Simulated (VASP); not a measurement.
The system is SrTe.

```
CELL_PARAMETERS angstrom
0.03675 3.76158 3.76158
3.76158 0.03675 3.76158
3.76158 3.76158 0.03675
ATOMIC_POSITIONS crystal
Sr 0.00106 0.00106 0.00106
Te 0.24894 0.24894 0.24894
```

This cell differs from its parent crystal: strain along [111] +1.5%.

Base run:

- Program: VASP 6.6.1
- Functional: HSE06
- Potentials or basis: VASP PAW PBE potentials, release 64 (Sr_sv, Te)
- Cutoff: 520 eV
- k mesh: 4 × 4 × 4
- Occupations: gaussian, width 0.01 eV
- Spin: no spin polarisation

Its results: band gap on the k mesh 3.48 eV, indirect (least direct gap 3.58 eV); pressure -0.3 GPa.

Q: The run is repeated on the same cell with these changes: functional from HSE06 to r2SCAN; k mesh from 4 × 4 × 4 to 6 × 6 × 6. What comes out?

A: Band gap on the k mesh 3.18 eV, indirect (least direct gap 3.30 eV); pressure -0.3 GPa.

Several settings changed at once, so the effect can't be laid on one alone.

Caveats: the PAW data sets were made with another functional, which shifts forces and pressure a little; spin-orbit coupling is left out, which moves the levels of the heavy elements.

A k mesh can miss the band edges.

Wall time of the runs with 2 atoms in the input: r2SCAN single point, 2 min; HSE06 single point, 12 min. They ran on one MPI rank of Intel Xeon Platinum 8488C (Sapphire Rapids). Launch command: `mpirun -np 1 vasp_std > vasp.out`. This isn't a like-for-like benchmark. The hosts were shared with other jobs, which can slow a run.
